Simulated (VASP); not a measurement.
# ZnS (F-43m) in VASP: a series of runs

The runs below take ZnS through single point, with PBE.

Everything below comes from runs of VASP 6.6.1. Logs are shortened: lines on timing, memory, paths and dates and some standing lists are left out, and cuts for length are marked.

### Step 1. The cell of the first run

Symmetry: F-43m, No. 216, cubic system. Conventional cell: a = 5.443 Å, b = 5.443 Å, c = 5.443 Å, α = 90.00°, β = 90.00°, γ = 90.00°. Within 3.1 Å of S (site symmetry -43m) lie 4 Zn at 2.36 Å. Within 3.1 Å of Zn (site symmetry -43m) lie 4 S at 2.36 Å.

### Step 2. Single point, PBE, non-collinear spin, zero start, spin-orbit coupling

Contents of INCAR:

```
ALGO = Normal
EDIFF = 1E-6
ENCUT = 500
GGA = PE
GGA_COMPAT = False
ISIF = 2
ISMEAR = -1
LASPH = True
LCHARG = True
LORBIT = 11
LORBMOM = True
LREAL = False
LSORBIT = True
LVHAR = True
LWAVE = False
MAGMOM = 0 0 0 0 0 0
NBANDS = 30
NELM = 200
PREC = Accurate
SIGMA = 0.1
```

Contents of KPOINTS:

```
k-points
0
Gamma
  6 6 6
```

Contents of POSCAR:

```
ZnS
1.0
    0.0000000000      2.7216587693      2.7216587693
    2.7216587693      0.0000000000      2.7216587693
    2.7216587693      2.7216587693      0.0000000000
S Zn
1 1
Direct
    0.0000000000      0.0000000000      0.0000000000
    0.2500000000      0.2500000000      0.2500000000
```

Potentials or basis: VASP PAW PBE potentials, release 64 (S, Zn).

The run is started by

```bash
> cat potpaw_PBE.64/S/POTCAR potpaw_PBE.64/Zn/POTCAR > POTCAR
> mpirun -np 1 vasp_ncl > vasp.out
```

OUTCAR:

```text
EDIFF = 1E-6
   ENCUT = 500
   GGA = PE
   ISIF = 2
   ISMEAR = -1
   LASPH = True
   LORBIT = 11
   LREAL = False
   LSORBIT = True
   NELM = 200
   PREC = Accurate

 ion  position               nearest neighbor table
   1  0.000  0.000  0.000-   2 2.36   2 2.36   2 2.36   2 2.36
   2  0.250  0.250  0.250-   1 2.36   1 2.36   1 2.36   1 2.36

  LATTYP: Found a face centered cubic cell.
 ALAT       =     5.4433175386

  Lattice vectors:

 A1 = (   0.0000000000,   2.7216587693,   2.7216587693)
 A2 = (   2.7216587693,   0.0000000000,   2.7216587693)
 A3 = (   2.7216587693,   2.7216587693,   0.0000000000)

Analysis of symmetry for initial positions (statically):
=====================================================================
 Subroutine PRICEL returns:
 Original cell was already a primitive cell.

 Routine SETGRP: Setting up the symmetry group for a
 face centered cubic supercell.

 Subroutine GETGRP returns: Found 24 space group operations
 (whereof 24 operations were pure point group operations)
 out of a pool of 48 trial point group operations.

The static configuration has the point symmetry T_d .

Analysis of symmetry for dynamics (positions and initial velocities):
=====================================================================
 Subroutine PRICEL returns:
 Original cell was already a primitive cell.

 Routine SETGRP: Setting up the symmetry group for a
 face centered cubic supercell.

 Subroutine GETGRP returns: Found 24 space group operations
 (whereof 24 operations were pure point group operations)
 out of a pool of 48 trial point group operations.

The dynamic configuration has the point symmetry T_d .

Analysis of structural, dynamic, and magnetic symmetry:
=====================================================================
 Subroutine PRICEL returns:
 Original cell was already a primitive cell.

 Routine SETGRP: Setting up the symmetry group for a
 face centered cubic supercell.

 Subroutine GETGRP returns: Found 24 space group operations
 (whereof 24 operations were pure point group operations)
 out of a pool of 48 trial point group operations.

The overall configuration has the point symmetry T_d .

 Subroutine INISYM returns: Found 24 space group operations
 (whereof 24 operations are pure point group operations),
 and found     1 'primitive' translations

----------------------------------------------------------------------------------------

                                     Primitive cell

  volume of cell :      40.3210

  direct lattice vectors                    reciprocal lattice vectors
     0.000000000  2.721658769  2.721658769    -0.183711494  0.183711494  0.183711494
     2.721658769  0.000000000  2.721658769     0.183711494 -0.183711494  0.183711494
     2.721658769  2.721658769  0.000000000     0.183711494  0.183711494 -0.183711494

  length of vectors
     3.849006744  3.849006744  3.849006744     0.318197642  0.318197642  0.318197642

  position of ions in fractional coordinates (direct lattice)
     0.000000000  0.000000000  0.000000000
     0.250000000  0.250000000  0.250000000

  ion indices of the primitive-cell ions
   primitive index   ion index
                 1           1
                 2           2

----------------------------------------------------------------------------------------

 KPOINTS: k-points

Automatic generation of k-mesh.
 Grid dimensions read from file:
 generate k-points for:    6    6    6

 Generating k-lattice:

  Cartesian coordinates                     Fractional coordinates (reciprocal lattice)
    -0.030618582  0.030618582  0.030618582     0.166666667  0.000000000  0.000000000
     0.030618582 -0.030618582  0.030618582     0.000000000  0.166666667  0.000000000
     0.030618582  0.030618582 -0.030618582     0.000000000  0.000000000  0.166666667

  Length of vectors
     0.053032940  0.053032940  0.053032940

  Shift w.r.t. Gamma in fractional coordinates (k-lattice)
     0.000000000  0.000000000  0.000000000

 Subroutine IBZKPT returns following result:
 ===========================================

 Found     22 irreducible k-points:

 Following reciprocal coordinates:
            Coordinates               Weight
  0.000000  0.000000  0.000000      1.000000
  0.166667  0.000000  0.000000      4.000000
 -0.166667  0.000000  0.000000      4.000000
  0.333333  0.000000  0.000000      4.000000
 -0.333333  0.000000  0.000000      4.000000
  0.500000  0.000000  0.000000      4.000000
[... 14 lines left out ...]
 -0.333333  0.333333  0.166667     24.000000
 -0.333333  0.500000  0.166667     12.000000
[... 22 lines left out ...]
   IBRION =     -1    ionic relax: 0-MD 1-quasi-New 2-CG
   NFREE  =      0    steps in history (QN), initial steepest desc. (CG)
   ISIF   =      2    stress and relaxation
   ISYM   =      2    0-nonsym 1-usesym 2-fastsym
   POTIM  = 0.5000    time-step for ionic-motion
   TEBEG  =    0.0;   TEEND  =   0.0 temperature during run
   PSTRESS=    0.0 pullay stress
   NELECT =      18.0000    total number of electrons
   NUPDOWN=      -1.0000    fix difference up-down
   EMIN   =  10.00;   EMAX   =-10.00  energy-range for DOS
   EFERMI =   0.00;   METHOD = LEGACY
   ISMEAR =    -1;   SIGMA  =   0.10  broadening in eV -4-tet -1-fermi 0-gaus
   EFERMI_NEDOS =   21; number of points for ismear=-14 and -15
   IALGO  =     38    algorithm
   IMIX   =      4    mixing-type and parameters
     AMIX     =   0.40;   BMIX     =  1.00
     AMIX_MAG =   1.60;   BMIX_MAG =  1.00
  volume/ion in A,a.u.               =      20.16       136.05
  Fermi-wavevector in a.u.,A,eV,Ry     =   1.251186  2.364399 21.299475  1.565467
  Thomas-Fermi vector in A             =   2.385146
   LORBIT       =     11    0 simple, 1 ext, 2 COOP (PROOUT), +10 PAW based schemes
   GGA     = PE    functional components
   LHFCALC =     F    Hartree Fock is set to
   AEXX    =    0.0000 exact exchange contribution
   IVDW    =     0    specifies the selected vdW correction
   LEPSILON=     F    determine dielectric tensor
   LRPA    =     F    only Hartree local field effects (RPA)
  energy-cutoff  :      500.00
  volume of cell :       40.32
 maximum number of plane-waves:      2068
   NGX = 13   NGY = 13   NGZ = 13

 number of electron      17.9999988 magnetization      -0.0000000      0.0000000     -0.0000000

 number of electron      17.9999988 magnetization      -0.0000000     -0.0000000     -0.0000000

 number of electron      17.9999988 magnetization       0.0000000      0.0000000      0.0000000

 number of electron      17.9999988 magnetization      -0.0000000      0.0000000      0.0000000

 Free energy of the ion-electron system (eV)
  ---------------------------------------------------
  ext. energy  EPLUGINS =         0.00000000
  ---------------------------------------------------
  free energy    TOTEN  =        -6.85433092 eV

  energy without entropy =       -6.85432893  energy(sigma->0) =       -6.85432992

 E-fermi :   2.9989     XC(G=0):  -9.5270

 val. band max:        1.9293316400   @ k =   0.0000   0.0000   0.0000
 cond. band min:       3.9274489643   @ k =   0.0000   0.0000   0.0000
 fundamental gap:      1.9981173244
 Fermi energy:         2.9989310492

 k-point     1 :       0.0000    0.0000    0.0000
  band No.  band energies     occupation
      1     -11.0824      1.00000
      2     -11.0824      1.00000
      3      -4.4539      1.00000
      4      -4.4539      1.00000
      5      -4.4539      1.00000
      6      -4.4539      1.00000
[... 715 lines left out ...]
     29      15.7214      0.00000
     30      15.7582      0.00000

------------------------ aborting loop because EDIFF is reached ----------------------------------------

  FORCE on cell =-STRESS in cart. coord.  units (eV):
  Direction    XX          YY          ZZ          XY          YZ          ZX
  --------------------------------------------------------------------------------------
  -------------------------------------------------------------------------------------
  Total        0.0386624      0.0386624      0.0386624     -0.0000000     -0.0000000      0.0000000
  in kB        1.5362733      1.5362733      1.5362733     -0.0000000     -0.0000000      0.0000000
  external PRESSURE =       1.5362733 kB  Pullay stress =       0.0000000 kB

 VOLUME and BASIS-vectors are now :
 -----------------------------------------------------------------------------
  energy-cutoff  :      500.00
  volume of cell :       40.32
      direct lattice vectors                 reciprocal lattice vectors
     0.000000000  2.721658769  2.721658769    -0.183711494  0.183711494  0.183711494
     2.721658769  0.000000000  2.721658769     0.183711494 -0.183711494  0.183711494
     2.721658769  2.721658769  0.000000000     0.183711494  0.183711494 -0.183711494

 POSITION                                       TOTAL-FORCE (eV/Angst)
 -----------------------------------------------------------------------------------
      0.00000      0.00000      0.00000        -0.000000      0.000000      0.000000
      1.36083      1.36083      1.36083         0.000000     -0.000000     -0.000000
 -----------------------------------------------------------------------------------
    total drift:                               -0.000000     -0.000000     -0.000000

  FREE ENERGIE OF THE ION-ELECTRON SYSTEM (eV)
  ---------------------------------------------------
  free  energy   TOTEN  =        -6.8543309191 eV

  energy  without entropy=       -6.8543289304  energy(sigma->0) =       -6.85432992

 orbital moment (x)

 # of ion     p       d       tot
 ----------------------------------------
  1         0.000   0.000   0.000
  2         0.000  -0.000  -0.000
 ----------------------------------------
            0.000  -0.000  -0.000

 orbital moment (y)

 # of ion     p       d       tot
 ----------------------------------------
  1        -0.000   0.000  -0.000
  2        -0.000   0.000   0.000
 ----------------------------------------
           -0.000   0.000   0.000

 orbital moment (z)

 # of ion     p       d       tot
 ----------------------------------------
  1         0.000   0.000   0.000
  2        -0.000   0.000   0.000
 ----------------------------------------
           -0.000   0.000   0.000

 Spin-Orbit-Coupling matrix elements

 Ion:    1  E_soc:     -0.0017862
 l=   1
     0.0000000    -0.0002977    -0.0002977
    -0.0002977     0.0000000    -0.0002977
    -0.0002977    -0.0002977     0.0000000
 l=   2
     0.0000000     0.0000000     0.0000000     0.0000000     0.0000000
     0.0000000     0.0000000     0.0000000     0.0000000     0.0000000
     0.0000000     0.0000000     0.0000000     0.0000000     0.0000000
     0.0000000     0.0000000     0.0000000     0.0000000     0.0000000
     0.0000000     0.0000000     0.0000000     0.0000000     0.0000000
 l=   3
     0.0000000     0.0000000     0.0000000     0.0000000     0.0000000     0.0000000     0.0000000
     0.0000000     0.0000000     0.0000000     0.0000000     0.0000000     0.0000000     0.0000000
     0.0000000     0.0000000     0.0000000     0.0000000     0.0000000     0.0000000     0.0000000
     0.0000000     0.0000000     0.0000000     0.0000000     0.0000000     0.0000000     0.0000000
     0.0000000     0.0000000     0.0000000     0.0000000     0.0000000     0.0000000     0.0000000
     0.0000000     0.0000000     0.0000000     0.0000000     0.0000000     0.0000000     0.0000000
     0.0000000     0.0000000     0.0000000     0.0000000     0.0000000     0.0000000     0.0000000

 Ion:    2  E_soc:     -0.0082531
 l=   1
     0.0000000    -0.0003970    -0.0003970
    -0.0003970     0.0000000    -0.0003970
    -0.0003970    -0.0003970     0.0000000
 l=   2
     0.0000000    -0.0001995     0.0000000    -0.0001995    -0.0007790
    -0.0001995     0.0000000    -0.0005843    -0.0001995    -0.0001948
     0.0000000    -0.0005843     0.0000000    -0.0005843     0.0000000
    -0.0001995    -0.0001995    -0.0005843     0.0000000    -0.0001948
    -0.0007790    -0.0001948     0.0000000    -0.0001948     0.0000000
 l=   3
     0.0000000     0.0000000     0.0000000     0.0000000     0.0000000     0.0000000     0.0000000
     0.0000000     0.0000000     0.0000000     0.0000000     0.0000000     0.0000000     0.0000000
     0.0000000     0.0000000     0.0000000     0.0000000     0.0000000     0.0000000     0.0000000
     0.0000000     0.0000000     0.0000000     0.0000000     0.0000000     0.0000000     0.0000000
     0.0000000     0.0000000     0.0000000     0.0000000     0.0000000     0.0000000     0.0000000
     0.0000000     0.0000000     0.0000000     0.0000000     0.0000000     0.0000000     0.0000000
     0.0000000     0.0000000     0.0000000     0.0000000     0.0000000     0.0000000     0.0000000

 total charge

# of ion       s       p       d       tot
------------------------------------------
    1        1.315   2.427   0.000   3.743
    2        0.513   0.458   9.798  10.769
--------------------------------------------------
tot          1.829   2.886   9.798  14.512

 magnetization (x)

# of ion       s       p       d       tot
------------------------------------------
    1        0.000  -0.000   0.000  -0.000
    2       -0.000   0.000  -0.000  -0.000
--------------------------------------------------
tot         -0.000   0.000  -0.000  -0.000

 magnetization (y)

# of ion       s       p       d       tot
------------------------------------------
    1       -0.000   0.000   0.000  -0.000
    2        0.000   0.000  -0.000   0.000
--------------------------------------------------
tot          0.000   0.000  -0.000   0.000

 magnetization (z)

# of ion       s       p       d       tot
------------------------------------------
    1        0.000  -0.000   0.000  -0.000
    2       -0.000   0.000  -0.000  -0.000
--------------------------------------------------
tot         -0.000  -0.000  -0.000  -0.000
```

It took 92 s on 1 thread of Intel Xeon (Emerald Rapids), shared host; peak memory 0.25 GiB.

What came out:

| Quantity | Value |
| --- | --- |
| Free energy | -6.8543 eV |
| Pressure | 0.2 GPa |
| Net moment | 0.00 μB per cell |
| Valence electrons inside the program's atomic spheres | S 3.74; Zn 10.77 |

Moments on the atoms (μB; x, y, z):
```
S   0.00 0.00 0.00
Zn  0.00 0.00 0.00
```

### Step 3. Single point, PBE

Contents of INCAR:

```
SYSTEM = ZnS
PREC = Accurate
ENCUT = 500
EDIFF = 1E-6
ISMEAR = -1
SIGMA = 0.1
LREAL = .FALSE.
LASPH = .TRUE.
NELM = 120
ALGO = Normal
ISIF = 2
LWAVE = .FALSE.
LCHARG = .FALSE.
GGA = PE
NBANDS = 16
GGA_COMPAT = .FALSE.
```

Contents of KPOINTS:

```
Automatic mesh
0
G
  6 6 6
  0 0 0
```

Contents of POSCAR:

```
ZnS
1.0
    0.0000000000      2.7218187210      2.7218187210
    2.7218187210      0.0000000000      2.7218187210
    2.7218187210      2.7218187210      0.0000000000
S Zn
1 1
Direct
    0.0000000000      0.0000000000      0.0000000000
    0.2500000000      0.2500000000      0.2500000000
```

Potentials or basis: VASP PAW PBE potentials, release 64 (S, Zn).

The run is started by

```bash
> cat potpaw_PBE.64/S/POTCAR potpaw_PBE.64/Zn/POTCAR > POTCAR
> mpirun -np 1 vasp_std > vasp.out
```

It took 9.2 s on 1 thread of Intel Xeon 8481C, shared host; peak memory 0.15 GiB.

The run converged. Its results:

| Item | Value |
| --- | --- |
| Free energy | -6.8493 eV |
| Pressure | 0.2 GPa |
| Band gap on the k mesh | 2.02 eV |

Levels at points of the mesh, in eV from the valence-band top:
| k point | band 7 | band 8 | band 9 | band 10 | band 11 | band 12 |
| --- | --- | --- | --- | --- | --- | --- |
| (0.00, 0.00, 0.00) | 0.00 | 0.00 | 0.00 | 2.02 | 6.41 | 6.41 |
| (0.50, 0.00, 0.00) | -5.15 | -0.83 | -0.83 | 3.26 | 6.94 | 6.94 |
| (0.50, 0.50, 0.00) | -4.47 | -2.14 | -2.14 | 3.45 | 4.07 | 10.83 |

### Step 4. Single point, PBE, non-collinear spin, zero start, spin-orbit coupling

Contents of INCAR:

```
SYSTEM = ZnS
  PREC = Accurate
  ENCUT = 500
  EDIFF = 1E-6
  ISMEAR = -1
  SIGMA = 0.1
  LREAL = .FALSE.
  LASPH = .TRUE.
  NELM = 200
  ALGO = Normal
  ISIF = 2
  LWAVE = .FALSE.
  LCHARG = .FALSE.
  MAGMOM = 0 0 0 0 0 0
  LORBIT = 11
  LSORBIT = .TRUE.
  GGA_COMPAT = .FALSE.
  LORBMOM = .TRUE.
  GGA = PE
  NBANDS = 30
```

KPOINTS is that of step 3.

Contents of POSCAR:

```
ZnS
1.0
    0.0000000000      2.7216587693      2.7216587693
    2.7216587693      0.0000000000      2.7216587693
    2.7216587693      2.7216587693      0.0000000000
S Zn
1 1
Direct
    0.0000000000      0.0000000000      0.0000000000
    0.2500000000      0.2500000000      0.2500000000
```

The run is started by

```bash
> cat potpaw_PBE.64/S/POTCAR potpaw_PBE.64/Zn/POTCAR > POTCAR
> mpirun -np 1 vasp_ncl > vasp.out
```

Wall time 41 s (1 thread of Intel Xeon 8481C, shared host); peak memory 0.25 GiB.

It converged, with:

```
Free energy                                           : -6.8543 eV
Pressure                                              : 0.2 GPa
Net moment                                            : 0.00 μB per cell
Valence electrons inside the program's atomic spheres : S 3.74; Zn 10.77
```

Moments on the atoms (μB; x, y, z):
```
S   0.00 0.00 0.00
Zn  0.00 0.00 0.00
```
